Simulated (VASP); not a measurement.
# MnO (Fm-3m) in VASP: notebook

MnO is run at these levels: LDA; tasks: single point.

Everything below comes from runs of VASP 6.6.1. Logs are shortened: lines on timing, memory, paths and dates and some standing lists are left out, and cuts for length are marked.

### 1 The cell of the first run

The structure is cubic, space group Fm-3m (No. 225). Conventional cell: a = 4.355 Å, b = 4.355 Å, c = 4.355 Å, α = 90.00°, β = 90.00°, γ = 90.00°. Within 2.9 Å of Mn (site symmetry m-3m) lie 6 O at 2.18 Å. O (site symmetry m-3m) has 6 Mn at 2.18 Å within 2.9 Å.

### 2 Single point, LDA, collinear spin, ferromagnetic start

The input, INCAR:

```
SYSTEM = MnO
PREC = Accurate ; ENCUT = 600
EDIFF = 1E-6 ; ISMEAR = -1
SIGMA = 0.1 ; LREAL = .FALSE.
LASPH = .TRUE. ; NELM = 200
ALGO = Normal ; ISIF = 2
LWAVE = .FALSE. ; LCHARG = .FALSE.
ISPIN = 2 ; MAGMOM = 2.8 0
LORBIT = 11 ; LMAXMIX = 4
GGA = CA ; NBANDS = 20
GGA_COMPAT = .FALSE.
```

The input, KPOINTS:

```
regular mesh
0
G
  9 9 9
  0 0 0
```

The input, POSCAR:

```
MnO
1.0
    0.0000000000      2.1776199197      2.1776199197
    2.1776199197      0.0000000000      2.1776199197
    2.1776199197      2.1776199197      0.0000000000
Mn O
1 1
Direct
    0.0000000000      0.0000000000      0.0000000000
    0.5000000000      0.5000000000      0.5000000000
```

Potentials or basis: VASP PAW LDA potentials, release 64 (Mn_pv, O).

Started as:

```
> cat potpaw_LDA.64/Mn_pv/POTCAR potpaw_LDA.64/O/POTCAR > POTCAR
> mpirun -np 1 vasp_std > vasp.out
```

OUTCAR:

```text
SYSTEM = MnO
   PREC = Accurate
   ENCUT = 600
   EDIFF = 1E-6
   ISMEAR = -1
   LREAL = .FALSE.
   LASPH = .TRUE.
   NELM = 200
   ISIF = 2
   ISPIN = 2
   LORBIT = 11
   GGA = CA

 ion  position               nearest neighbor table
   1  0.000  0.000  0.000-   2 2.18   2 2.18   2 2.18   2 2.18   2 2.18   2 2.18
   2  0.500  0.500  0.500-   1 2.18   1 2.18   1 2.18   1 2.18   1 2.18   1 2.18

  LATTYP: Found a face centered cubic cell.
 ALAT       =     4.3552398394

  Lattice vectors:

 A1 = (   0.0000000000,   2.1776199197,   2.1776199197)
 A2 = (   2.1776199197,   0.0000000000,   2.1776199197)
 A3 = (   2.1776199197,   2.1776199197,   0.0000000000)

Analysis of symmetry for initial positions (statically):
=====================================================================
 Subroutine PRICEL returns:
 Original cell was already a primitive cell.

 Routine SETGRP: Setting up the symmetry group for a
 face centered cubic supercell.

 Subroutine GETGRP returns: Found 48 space group operations
 (whereof 48 operations were pure point group operations)
 out of a pool of 48 trial point group operations.

The static configuration has the point symmetry O_h .

Analysis of symmetry for dynamics (positions and initial velocities):
=====================================================================
 Subroutine PRICEL returns:
 Original cell was already a primitive cell.

 Routine SETGRP: Setting up the symmetry group for a
 face centered cubic supercell.

 Subroutine GETGRP returns: Found 48 space group operations
 (whereof 48 operations were pure point group operations)
 out of a pool of 48 trial point group operations.

The dynamic configuration has the point symmetry O_h .

Analysis of structural, dynamic, and magnetic symmetry:
=====================================================================
 Subroutine PRICEL returns:
 Original cell was already a primitive cell.

 Routine SETGRP: Setting up the symmetry group for a
 face centered cubic supercell.

 Subroutine GETGRP returns: Found 48 space group operations
 (whereof 48 operations were pure point group operations)
 out of a pool of 48 trial point group operations.

The overall configuration has the point symmetry O_h .

 Subroutine INISYM returns: Found 48 space group operations
 (whereof 48 operations are pure point group operations),
 and found     1 'primitive' translations

----------------------------------------------------------------------------------------

[... 113 lines left out ...]
  volume/ion in A,a.u.               =      10.33        69.69
  Fermi-wavevector in a.u.,A,eV,Ry     =   1.592211  3.008842 34.492617  2.535136
  Thomas-Fermi vector in A             =   2.690631
   LORBIT       =     11    0 simple, 1 ext, 2 COOP (PROOUT), +10 PAW based schemes
   GGA     = CA    functional components
   LHFCALC =     F    Hartree Fock is set to
   AEXX    =    0.0000 exact exchange contribution
   IVDW    =     0    specifies the selected vdW correction
   LEPSILON=     F    determine dielectric tensor
   LRPA    =     F    only Hartree local field effects (RPA)
 spin polarized calculation
  energy-cutoff  :      600.00
  volume of cell :       20.65
 maximum number of plane-waves:       701
 NGX is ok and might be reduce to    28

 number of electron      19.0000003 magnetization       4.2826149

 Free energy of the ion-electron system (eV)
  ---------------------------------------------------
  ext. energy  EPLUGINS =         0.00000000
  ---------------------------------------------------
  free energy    TOTEN  =       -17.72873166 eV

  energy without entropy =      -17.68412992  energy(sigma->0) =      -17.70643079

 E-fermi :   7.9703     XC(G=0): -12.7486

 val. band max:        7.9552520653   @ k =  -0.4444   0.3333   0.1111
 cond. band min:       7.9976050161   @ k =  -0.4444   0.1111   0.0000
 fundamental gap:      0.0423529508
 Fermi energy:         7.9703017774

 spin component 1

 k-point     1 :       0.0000    0.0000    0.0000
  band No.  band energies     occupation
      1     -41.6950      1.00000
      2     -41.6950      1.00000
      3     -41.6950      1.00000
      4     -12.6146      1.00000
      5       3.8419      1.00000
      6       3.8419      1.00000
[... 541 lines left out ...]
     19      34.3870      0.00000
     20      35.3966      0.00000

 [... further k-points ...]

 spin component 2

 k-point     1 :       0.0000    0.0000    0.0000
  band No.  band energies     occupation
      1     -37.8029      1.00000
      2     -37.8029      1.00000
      3     -37.8029      1.00000
      4     -12.1965      1.00000
      5       4.2316      1.00000
      6       4.2316      1.00000
[... 541 lines left out ...]
     19      35.2244      0.00000
     20      37.1434      0.00000

 [... further k-points ...]

------------------------ aborting loop because EDIFF is reached ----------------------------------------

  FORCE on cell =-STRESS in cart. coord.  units (eV):
  Direction    XX          YY          ZZ          XY          YZ          ZX
  --------------------------------------------------------------------------------------
  -------------------------------------------------------------------------------------
  Total       -1.7325808     -1.7325808     -1.7325808      0.0000000      0.0000000      0.0000000
  in kB     -134.4088431   -134.4088431   -134.4088431      0.0000000      0.0000000      0.0000000
  external PRESSURE =    -134.4088431 kB  Pullay stress =       0.0000000 kB

 VOLUME and BASIS-vectors are now :
 -----------------------------------------------------------------------------
  energy-cutoff  :      600.00
  volume of cell :       20.65
      direct lattice vectors                 reciprocal lattice vectors
     0.000000000  2.177619920  2.177619920    -0.229608480  0.229608480  0.229608480
     2.177619920  0.000000000  2.177619920     0.229608480 -0.229608480  0.229608480
     2.177619920  2.177619920  0.000000000     0.229608480  0.229608480 -0.229608480

 POSITION                                       TOTAL-FORCE (eV/Angst)
 -----------------------------------------------------------------------------------
      0.00000      0.00000      0.00000         0.000000     -0.000000     -0.000000
      2.17762      2.17762      2.17762        -0.000000      0.000000      0.000000
 -----------------------------------------------------------------------------------
    total drift:                                0.000000      0.000000      0.000000

  FREE ENERGIE OF THE ION-ELECTRON SYSTEM (eV)
  ---------------------------------------------------
  free  energy   TOTEN  =       -17.7287316645 eV

  energy  without entropy=      -17.6841299152  energy(sigma->0) =      -17.70643079

 total charge

# of ion       s       p       d       tot
------------------------------------------
    1        0.216   6.196   5.039  11.451
    2        1.547   3.398   0.000   4.945
--------------------------------------------------
tot          1.763   9.594   5.039  16.396

 magnetization (x)

# of ion       s       p       d       tot
------------------------------------------
    1        0.028   0.019   3.872   3.920
    2        0.030   0.136   0.000   0.166
--------------------------------------------------
tot          0.057   0.156   3.872   4.085
```

OSZICAR:

```text
N       E                     dE             d eps       ncg     rms          rms(c)
DAV:   1     0.180325518480E+03    0.18033E+03   -0.11012E+04  2808   0.125E+03
DAV:   2    -0.106315516985E+02   -0.19096E+03   -0.17855E+03  2864   0.351E+02
DAV:   3    -0.197665107472E+02   -0.91350E+01   -0.89958E+01  3156   0.814E+01
DAV:   4    -0.198360592796E+02   -0.69549E-01   -0.69518E-01  3232   0.725E+00
DAV:   5    -0.198366343935E+02   -0.57511E-03   -0.57510E-03  3100   0.665E-01    0.147E+01
DAV:   6    -0.184309660909E+02    0.14057E+01   -0.99666E+00  3660   0.385E+01    0.143E+01
DAV:   7    -0.177408672046E+02    0.69010E+00   -0.17482E+00  3352   0.214E+01    0.805E+00
DAV:   8    -0.177495611603E+02   -0.86940E-02   -0.15580E-01  3164   0.303E+00    0.509E+00
DAV:   9    -0.177127926987E+02    0.36768E-01   -0.56413E-02  3780   0.256E+00    0.188E+00
DAV:  10    -0.177289366762E+02   -0.16144E-01   -0.16019E-02  3200   0.159E+00    0.359E-01
DAV:  11    -0.177284677650E+02    0.46891E-03   -0.35516E-03  3168   0.543E-01    0.239E-01
DAV:  12    -0.177287274346E+02   -0.25967E-03   -0.24165E-04  3424   0.196E-01    0.460E-02
DAV:  13    -0.177287319036E+02   -0.44690E-05   -0.31041E-05  3188   0.349E-02    0.209E-02
DAV:  14    -0.177287316645E+02    0.23904E-06   -0.91905E-06  3208   0.214E-02
   1 F= -.17728732E+02 E0= -.17706431E+02  d E =-.446017E-01  mag=     4.2828
```

stdout:

```text
POSCAR found type information on POSCAR MnO
 POSCAR found :  2 types and       2 ions
 scaLAPACK will be used
 LDA part: xc-table for (Slater(with rela. corr.)+CA(PZ))
 , standard interpolation
 POSCAR, INCAR and KPOINTS ok, starting setup
 FFT: planning ... GRIDC
 FFT: planning ... GRID_SOFT
 FFT: planning ... GRID
 WAVECAR not read
 entering main loop
```

Run time: 40 s. Hardware: 1 thread of Intel Xeon (Emerald Rapids), shared host; peak memory 0.16 GiB.

Results:

```yaml
Free_energy: -17.7287 eV
Pressure: -13.4 GPa
Net_moment: 4.28 μB per cell
Site_moments: Mn +3.92; O +0.17 μB
Valence_electrons_inside_the_program's_atomic_spheres: Mn 11.45; O 4.95
```

Caveat: the cell stands under tension; a cell with one magnetic atom can't hold antiferromagnetic order, which such compounds often take; semilocal functionals often make such compounds metallic where correlation or magnetic order opens a gap, which also shifts bond lengths. With open d or f shells a metallic result of LDA can be an artefact of self-interaction; +U or a hybrid may open a gap.

### 3 Single point, LDA, collinear spin, ferromagnetic start

This run uses another cell than the first one, of 11.21 Å³/atom.

The input, INCAR:

```
PREC = Accurate
ENCUT = 600
EDIFF = 1E-6
ISMEAR = -1
SIGMA = 0.1
LREAL = False
LASPH = True
NELM = 200
ALGO = Normal
ISIF = 2
LWAVE = False
LCHARG = False
ISPIN = 2
MAGMOM = 2.8 0
LORBIT = 11
LMAXMIX = 4
GGA = CA
NBANDS = 20
GGA_COMPAT = False
```

The input, KPOINTS:

```
regular mesh
0
Gamma
  9 9 9
```

The input, POSCAR:

```
MnO
1.0
    0.0000000000      2.2377222834      2.2377222834
    2.2377222834      0.0000000000      2.2377222834
    2.2377222834      2.2377222834      0.0000000000
Mn O
1 1
Direct
    0.0000000000      0.0000000000      0.0000000000
    0.5000000000      0.5000000000      0.5000000000
```

Potentials or basis: VASP PAW LDA potentials, release 64 (Mn_pv, O).

Started as:

```
> cat potpaw_LDA.64/Mn_pv/POTCAR potpaw_LDA.64/O/POTCAR > POTCAR
> mpirun -np 1 vasp_std > vasp.out
```

Run time: 42 s. Hardware: 1 thread of Intel Xeon (Emerald Rapids), shared host; peak memory 0.17 GiB.

It converged, with:

| Item | Value |
| --- | --- |
| Free energy | -17.5577 eV |
| Pressure | -18.7 GPa |
| Net moment | 4.60 μB per cell |
| Site moments | Mn +4.17; O +0.19 μB |
| Valence electrons inside the program's atomic spheres | Mn 11.36; O 4.92 |

Levels at points of the mesh, in eV from the Fermi level:
Spin up:
```
           k point  band 9  band 10  band 11  band 12  band 13  band 14  band 15  band 16
(0.00, 0.00, 0.00)   -2.95    -2.95    -2.46    -2.46    -0.44    13.97    16.16    16.16
```
Spin down:
| k point | band 3 | band 4 | band 5 | band 6 | band 7 | band 8 | band 9 | band 10 | band 11 | band 12 |
| --- | --- | --- | --- | --- | --- | --- | --- | --- | --- | --- |
| (0.00, 0.00, 0.00) | -45.57 | -19.39 | -3.28 | -3.28 | -3.28 | 0.42 | 0.42 | 0.42 | 0.56 | 1.06 |

Caveat: the cell stands under tension; a cell with one magnetic atom can't hold antiferromagnetic order, which such compounds often take; semilocal functionals often make such compounds metallic where correlation or magnetic order opens a gap, which also shifts bond lengths. With open d or f shells a metallic result of LDA can be an artefact of self-interaction; +U or a hybrid may open a gap.
